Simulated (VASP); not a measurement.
Write the native input for VASP 6.6.1 that does the following.

```
Task                   : single point
Functional             : PBE
Potentials or basis    : VASP PAW PBE potentials, release 64 (Hf_pv, Pd, Se, Br, O)
Cutoff                 : 520 eV
k mesh                 : 5 × 5 × 4
Occupations            : fermi-dirac, width 0.05 eV
Spin                   : no spin polarisation
Dipole correction      : no
Further INCAR settings : ALGO = Normal; EDIFF = 1e-07; NBANDS = 53
```

The structure of Hf2Pd2Se2Br2O3 lies in POSCAR:

```
Hf2Pd2Se2Br2O3
1.0
    5.7607000000      0.0000000000      0.0000000000
   -0.5224700000      5.8472000000      0.0000000000
   -1.4884500000     -0.8866300000      6.6503700000
Hf Pd Se Br O
2 2 2 2 3
Direct
    0.7454000000      0.3960200000      0.3498900000
    0.2876300000      0.4532200000      0.5940100000
    0.9085400000      0.1329400000      0.8484900000
    0.2524900000      0.9032300000      0.3587400000
    0.6346900000      0.4035500000      0.9371600000
    0.6259700000      0.7817400000      0.5302300000
    0.8527300000      0.9908900000      0.1535500000
    0.2252600000      0.8208400000      0.8622300000
    0.9604000000      0.2892500000      0.5902600000
    0.4323300000      0.2452400000      0.4086400000
    0.0745700000      0.5830800000      0.3668200000
```

These files were run (other wordings do the same):

INCAR

```
  ALGO = Normal
  EDIFF = 1E-7
  ENCUT = 520
  GGA = PE
  ISIF = 2
  ISMEAR = -1
  LASPH = True
  LCHARG = True
  LELF = True
  LREAL = False
  LVHAR = True
  LWAVE = False
  NBANDS = 53
  NELM = 60
  PREC = Accurate
  SIGMA = 0.05
```

KPOINTS

```
k-points
0
Gamma
  5 5 4
```

Potentials or basis: VASP PAW PBE potentials, release 64 (Hf_pv, Pd, Se, Br, O).

The run is started by

```console
$ cat potpaw_PBE.64/Hf_pv/POTCAR potpaw_PBE.64/Pd/POTCAR potpaw_PBE.64/Se/POTCAR potpaw_PBE.64/Br/POTCAR potpaw_PBE.64/O/POTCAR > POTCAR
$ mpirun -np 1 vasp_std > vasp.out
```

It gave:

```
Pressure               : -0.6 GPa
Largest force          : 0.187 eV/Å
Band gap on the k mesh : 0.20 eV (least direct gap 0.46 eV)
```

Caveat: spin-orbit coupling is left out, which moves the levels of the heavy elements.

Run time: 15 min on 1 thread of Intel(R) Xeon(R) Platinum 8259CL CPU @ 2.50GHz (Skylake/Cascade Lake), on a shared host, peak memory 0.74 GiB.
